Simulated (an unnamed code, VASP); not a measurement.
**Two plane-wave programs on BeH2**

INCAR

```
SYSTEM = BeH2
PREC     = Accurate       ! precision mode
ENCUT    = 600            ! plane-wave cutoff, eV
EDIFF    = 1E-6           ! SCF threshold, eV
ISMEAR   = 0              ! smearing method
SIGMA    = 0.05           ! smearing width, eV
LREAL    = .FALSE.        ! projectors in reciprocal space
LASPH    = .TRUE.         ! aspherical terms in the spheres
NELM     = 120            ! most SCF steps
ALGO     = Normal         ! electronic algorithm
ISIF     = 2              ! what is computed and relaxed
LWAVE    = .FALSE.        ! write WAVECAR
LCHARG   = .FALSE.        ! write CHGCAR
GGA      = PE             ! functional
NBANDS   = 9              ! bands
GGA_COMPAT= .FALSE.
```

File KPOINTS:

```
Automatic mesh
0
G
  8 8 8
  0 0 0
```

File POSCAR:

```
BeH2
1.0
    0.0000000000      2.0476041567      2.0476041567
    2.0476041567      0.0000000000      2.0476041567
    2.0476041567      2.0476041567      0.0000000000
Be H
1 2
Direct
    0.0000000000      0.0000000000      0.0000000000
    0.2500000000      0.2500000000      0.2500000000
    0.7500000000      0.7500000000      0.7500000000
```

Input for the unnamed code:

```yaml
crystal:
  lattice:
    - [0.0, 2.0476041567, 2.0476041567]
    - [2.0476041567, 0.0, 2.0476041567]
    - [2.0476041567, 2.0476041567, 0.0]
  atoms:
    - { symbol: Be, position: [0.0, 0.0, 0.0] }
    - { symbol: H, position: [0.25, 0.25, 0.25] }
    - { symbol: H, position: [0.75, 0.75, 0.75] }
basis:
  ecutwfc: 420
kpoints:
  mp_grid: { grid: [8, 8, 8] }
hamiltonian:
  xc: pbe
scf:
  occupations: { method: gaussian, width: 0.05 }
output:
  forces: true
  stress: true
  eigenvalues: true
```

Alike in both runs: task single point; functional PBE; k mesh 8 × 8 × 8; occupations gaussian, width 0.05 eV; no spin polarisation.

|  | VASP | unnamed code |
| --- | --- | --- |
| version | VASP 6.6.1 | unnamed code |
| potentials or method | VASP PAW PBE potentials, release 64 (Be, H), cutoff 600 eV | scalar-relativistic, plane waves, PAW |
| valence electrons in the cell | 4 | 4 |

|  | VASP | unnamed code | unnamed code less VASP |
| --- | --- | --- | --- |
| gap on the k mesh at the Fermi level (eV) | none | none | - |
| pressure (GPa) | -8.4 | -8.3 | +0.02 |

A gap of «none» marks a metal or a gap that the smearing closes.

How long it took:

- unnamed code: 0.89 s of wall time on 1 thread of an Arm Neoverse N1, started by `dft run input.yaml --threads 1 --pin off --max-ram 1228MiB --backend cpu --events-out ev --progress --plain --runs-dir out`.

Each time is that of a single run on a shared host, so it is rough. A time includes anything else that the run computed. The unnamed code was a development build. These times show the scale of the cost.
